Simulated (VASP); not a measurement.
Runs of VASP 6.6.1 on Pt. The structure is that of space group P6_3/mmc (No. 194), or close to it. The cells are those of the table. This isn't the form of Pt at room conditions, which is fcc.

```tsv
task	level	potentials or basis	cell	gap on the mesh (eV)	pressure (GPa)	relaxed volume (Å³/atom)
single point	PBEsol+D3(BJ)	VASP PAW PBE potentials, release 64 (Pt)	a = 2.708, b = 2.708, c = 4.640 Å, angles 90.0, 90.0, 120.0°, 2 atoms	none	-0.3	-
relaxation of cell and atoms	PBEsol	VASP PAW PBE potentials, release 64 (Pt)	relaxed from a = 2.761, b = 2.761, c = 4.792 Å, angles 90.0, 90.0, 120.0°, 2 atoms	none	0.0	15.13
single point	PBEsol	VASP PAW PBE potentials, release 64 (Pt)	a = 2.731, b = 2.731, c = 4.693 Å, angles 90.0, 90.0, 120.0°, 2 atoms	none	(b)	-
single point	LDA	VASP PAW LDA potentials, release 64 (Pt)	a = 2.713, b = 2.713, c = 4.666 Å, angles 90.0, 90.0, 120.0°, 2 atoms	none	0.8	-
relaxation of cell and atoms	LDA	VASP PAW LDA potentials, release 64 (Pt)	relaxed from a = 2.761, b = 2.761, c = 4.792 Å, angles 90.0, 90.0, 120.0°, 2 atoms	none	0.0	(a)
```

Alike in all rows: no spin polarisation; k mesh 12 × 12 × 6; cutoff (eV) 500; smearing fermi-dirac 0.1 eV.

Estimate the missing entries.

(a) 14.91; (b) -0.4.

Caveats: spin-orbit coupling is left out, which moves the levels of the heavy elements; the PAW data sets were made with another functional, which shifts forces and pressure a little (at least some runs).

A k mesh can miss the band edges, and the runs leave out spin-orbit coupling on Pt.

A gap of «none» marks levels without a gap at the run's occupations.

Wall-clock times with 2 atoms in the input: PBEsol+D3(BJ) single point, 25 s; LDA single point, 26 s; PBEsol single point, 30 s; LDA cell relaxation, 1.9 min; PBEsol cell relaxation, 2.6 min. They ran on one MPI rank of Intel Xeon (Emerald Rapids) or Intel Xeon 8481C. Launch command: `mpirun -np 1 vasp_std > vasp.out`. The times give a sense of scale, and aren't a controlled comparison. The hosts were shared, so the times are rough.
